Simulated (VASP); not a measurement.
Set up this calculation in VASP 6.6.1, as the native input.

| Property | Result |
| --- | --- |
| Task | relaxation of cell and atoms |
| Functional | PBEsol |
| Potentials or basis | VASP PAW PBE potentials, release 64 (Ag) |
| Cutoff | 500 eV |
| k mesh | 20 × 20 × 20 |
| Occupations | fermi-dirac, width 0.1 eV |
| Spin | no spin polarisation |
| Dipole correction | no |
| Further INCAR settings | ALGO = Normal; EDIFF = 1e-07; IBRION = 2; EDIFFG = -0.02; NSW = 80; ISIF = 3 |

The structure of Ag lies in POSCAR:

```
Ag
1.0
    0.0000000000      2.0450000000      2.0450000000
    2.0450000000      0.0000000000      2.0450000000
    2.0450000000      2.0450000000      0.0000000000
Ag
1
Direct
    0.0000000000      0.0000000000      0.0000000000
```

These files were run (other wordings do the same):

INCAR

```
  PREC = Accurate
  ENCUT = 500
  EDIFF = 1E-7
  ISMEAR = -1
  SIGMA = 0.1
  LREAL = False
  LASPH = True
  NELM = 120
  ALGO = Normal
  ISIF = 3
  LWAVE = False
  LCHARG = False
  GGA = PS
  IBRION = 2
  NSW = 80
  EDIFFG = -0.02
  GGA_COMPAT = False
  NELMIN = 4
```

KPOINTS

```
Automatic mesh
0
Gamma
  20 20 20
```

Potentials or basis: VASP PAW PBE potentials, release 64 (Ag).

Launch:

```bash
$ cat potpaw_PBE.64/Ag/POTCAR > POTCAR
$ mpirun -np 1 vasp_std > vasp.out
```

Results of the run:

| Quantity | Value |
| --- | --- |
| Relaxed volume | 16.63 Å³/atom |
| Relaxed cell | a = 2.865 Å, b = 2.865 Å, c = 2.865 Å, α = 60.00°, β = 60.00°, γ = 60.00° |
| Space group after relaxing (to 0.1 Å) | Fm-3m (No. 225) |
| Energy gained by relaxing | 4.7 meV/atom |
| Ionic steps | 3 |
| Pressure after relaxing | 0.0 GPa |
| Band gap on the k mesh | zero (an odd number of electrons rules out a gap without spin polarisation) |

Caveat: the PAW data sets were made with another functional, which shifts forces and pressure a little.

It took 100 s on 1 thread of Intel Xeon 8259CL, on a shared host, peak memory 0.18 GiB.
